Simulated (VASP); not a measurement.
Runs of VASP 6.6.1 on BeTe. The structure is that of space group R3m (No. 160), or close to it. The cells are those of the table. 

```csv
level,cell,k mesh,smearing,gap on the mesh (eV),pressure (GPa),largest force (eV/Å)
r2SCAN,"a = 3.990 Å, angles 57.5°, 2 atoms",8 × 8 × 8,gaussian 0.01 eV,(b),4.8,0.01
r2SCAN,"a = 4.017 Å, angles 62.4°, 2 atoms",8 × 8 × 8,gaussian 0.01 eV,2.23,(a),0.01
PBE,"a = 3.990 Å, angles 57.5°, 2 atoms",4 × 4 × 4,gaussian 0.01 eV,1.56,5.3,-
PBE,"a = 3.990 Å, angles 57.5°, 2 atoms",8 × 8 × 8,fermi-dirac 0.02 eV,1.57,4.8,0.02
```

Alike in all rows: task single point; potentials or basis VASP PAW PBE potentials, release 64 (Be, Te); no spin polarisation; cutoff (eV) 520.

Question: Fill in the values left out.

Answer: (a) -3.1; (b) 1.91.

Caveats: some runs use coarse meshes; spin-orbit coupling is left out, which moves the levels of the heavy elements; the cell stands under pressure (at least some runs); the PAW data sets were made with another functional, which shifts forces and pressure a little (at least some runs); the cell stands under tension (at least some runs).

A k mesh can miss the band edges, and the runs leave out spin-orbit coupling on Te.

Wall time of the runs with 2 atoms in the input: PBE single point (2 runs), 6.9 to 16 s each; r2SCAN single point (2 runs), 62 to 75 s each. They ran on one MPI rank of Intel Xeon Platinum 8559C (Emerald Rapids). Launch command: `mpirun -np 1 vasp_std > vasp.out`. This isn't a like-for-like benchmark. The hosts were shared, so the times are rough.
